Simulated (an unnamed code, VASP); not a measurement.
## Si: VASP beside the unnamed code

```
Si
1.0
     4.13846    0.00000    0.00000
    -2.06923    3.58401    0.00000
     0.00000    0.00000    6.59549
Si
4
Direct
  0.33333 0.66667 0.06309
  0.66667 0.33333 0.56309
  0.33333 0.66667 0.43691
  0.66667 0.33333 0.93691
```

Change from the starting cell: strain +0.080 along x and y, +0.040 along z, atoms carried along.

Alike in both runs: task single point; functional r2SCAN; k mesh 12 × 12 × 4; occupations gaussian, width 0.05 eV; no spin polarisation.

|  | VASP | unnamed code |
| --- | --- | --- |
| version | VASP 6.6.1 | unnamed code |
| potentials or method | VASP PAW PBE potentials, release 64 (Si) | scalar-relativistic, plane waves, PAW |
| plane-wave cutoff (eV) | 520 | 500 |
| valence electrons in the cell | 16 | 16 |

```tsv
	VASP	unnamed code	unnamed code less VASP
gap on the k mesh at the Fermi level (eV)	0.43	0.42	-0.006
least direct gap on the mesh (eV)	0.43	0.42	-0.006
pressure (GPa)	-12.3	-12.1	+0.14
traceless stress, the component that is largest in VASP (GPa)	3.41	3.41	+0.001
rms of the force components (eV/Å)	0.121	0.123	+0.0017
```

VASP's potentials were made for PBE, not for r2SCAN. Atom by atom the forces differ by 0.002 eV/Å (rms over components).

Cost of the runs:

- unnamed code: 2.8 s of wall time on 2 threads of an Intel Xeon 6975P-C (Granite Rapids), started by `dft run input.yaml --threads 2 --pin off --max-ram 5120MiB --backend cpu --events-out ev --progress --plain --runs-dir out`.

Each run was timed once on a host shared with other jobs, which can slow it. A run may also have computed things that aren't shown. The unnamed code was a development build. These times show the scale of the cost.
